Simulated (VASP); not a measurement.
The system is BAs.

```
B As
1.0
     0.03126    2.38462    2.38462
     2.38462    0.03126    2.38462
     2.38462    2.38462    0.03126
B As
1 1
Direct
  0.00057 0.00057 0.00057
  0.24943 0.24943 0.24943
```

This cell differs from its parent crystal: epitaxial 111 strain -1.6%.

Base run:

* Program: VASP 6.6.1
* Functional: PBE
* Potentials or basis: VASP PAW PBE potentials, release 64 (B, As)
* Cutoff: 500 eV
* k mesh: 10 × 10 × 10
* Occupations: fermi-dirac, width 0.02 eV
* Spin: no spin polarisation

Its results: band gap on the k mesh 1.08 eV (least direct gap 3.00 eV); pressure 7.3 GPa; largest force 0.024 eV/Å.

Q: The run is repeated on the same cell with these changes: functional from PBE to r2SCAN; cutoff from 500 eV to 550 eV; occupations from fermi-dirac, width 0.02 eV to gaussian, width 0.01 eV. What comes out?

A: Band gap on the k mesh 1.27 eV (least direct gap 3.16 eV); pressure 4.7 GPa; largest force 0.004 eV/Å.

Caveats: the cell stands under pressure; the PAW data sets were made with another functional, which shifts forces and pressure a little (at least some runs).

A k mesh can miss the band edges.

Wall time of the runs with 2 atoms in the input: PBE single point, 24 s; r2SCAN single point, 2 min. They ran on one MPI rank of Intel Xeon Platinum 8488C (Sapphire Rapids). Launch command: `mpirun -np 1 vasp_std > vasp.out`. Each time covers all that its run computed. The hosts were shared with other jobs, which can slow a run.
